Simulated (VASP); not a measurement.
Input of a VASP 6.6.1 run:

Contents of INCAR:

```
SYSTEM = Ba
PREC = Accurate
ENCUT = 600
EDIFF = 1E-6
ISMEAR = 0
SIGMA = 0.1
LREAL = .FALSE.
LASPH = .TRUE.
NELM = 60
ALGO = Fast
ISIF = 4
LWAVE = .FALSE.
LCHARG = .FALSE.
GGA = PS
IBRION = 2
NSW = 50
EDIFFG = -0.01
```

The input KPOINTS:

```
Automatic mesh
0
G
  12 12 12
  0 0 0
```

Contents of POSCAR:

```
Ba
1.0
    2.0238616209     -3.5114197321      0.0000000000
    2.0238616209      3.5114197321      0.0000000000
    0.0000000000      0.0000000000      3.7390636070
Ba
1
Direct
    0.0000000000      0.0000000000      0.0000000000
```

Potentials or basis: VASP PAW PBE potentials, release 64 (Ba_sv).

Run with:

```sh
$ cat potpaw_PBE.64/Ba_sv/POTCAR > POTCAR
$ mpirun -np 1 vasp_std > vasp.out
```

Problem. Estimate the band gap on the k mesh.

Solution. Zero (bands 5 and 6 overlap by 0.88 eV).

Final structure:
```
Ba
1.0
     2.02182   -3.50507    0.00000
     2.02182    3.50507    0.00000
     0.00000    0.00000    3.74961
Ba
1
Direct
  0.00000 0.00000 0.00000
```

Caveat: spin-orbit coupling is left out, which moves the levels of the heavy elements.

Run time: the PBEsol cell relaxation behind this needed 4.2 min on one MPI rank of Intel Xeon 8259CL. The host was shared, so the time is rough.
